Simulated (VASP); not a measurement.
Here is a VASP 6.6.1 calculation.

File POSCAR:

```
GaSb
1.0
    0.0603005335      3.0648617554      3.0648617554
    3.0648617554      0.0603005335      3.0648617554
    3.0648617554      3.0648617554      0.0603005335
Ga Sb
1 1
Direct
    0.0013890048      0.0013890048      0.0013890048
    0.2486109952      0.2486109952      0.2486109952
```

File INCAR.step1:

```
SYSTEM = GaSb
ALGO = Normal
EDIFF = 1E-4
ENCUT = 520
GGA = PE
ISMEAR = -1
LASPH = .True.
LCHARG = .False.
LREAL = .False.
LWAVE = .True.
NBANDS = 16
NELM = 60
PREC = Accurate
SIGMA = 0.02
```

Contents of INCAR.step2:

```
SYSTEM = GaSb
ALGO = Normal
EDIFF = 1E-6
ENCUT = 520
ISIF = 2
ISMEAR = -1
ISTART = 1
LASPH = .True.
LCHARG = .False.
LMIXTAU = .True.
LREAL = .False.
LWAVE = .False.
METAGGA = R2SCAN
NBANDS = 16
NELM = 60
PREC = Accurate
SIGMA = 0.02
```

Contents of KPOINTS:

```
k-points
0
Gamma
  8 8 8
  0 0 0
```

Potentials or basis: VASP PAW PBE potentials, release 64 (Ga_d, Sb).

Command:

```console
$ cat potpaw_PBE.64/Ga_d/POTCAR potpaw_PBE.64/Sb/POTCAR > POTCAR
$ cp INCAR.step1 INCAR
$ mpirun -np 1 vasp_std > vasp.out
$ cp INCAR.step2 INCAR
$ mpirun -np 1 vasp_std > vasp.out
```

**Question.** Estimate the band gap on the k mesh.

**Answer.** 0.51 eV.

**Question.** What does it give for the pressure?

**Answer.** 1.9 GPa.

Forces on the atoms (eV/Å):
```
Ga   0.001  0.001  0.001
Sb  -0.001 -0.001 -0.001
```

Caveat: the cell differs from its parent crystal (epitaxial 111 strain -2.0%); semilocal functionals underestimate gaps, and a narrow one can read as zero; the PAW data sets were made with another functional, which shifts forces and pressure a little; spin-orbit coupling is left out, which moves the levels of the heavy elements. A k mesh can miss the band edges.

Timing: the r2SCAN single point behind this (2 atoms in its input) took 2 min (wall time) on one MPI rank of Intel Xeon 8259CL. The host was shared with other jobs.
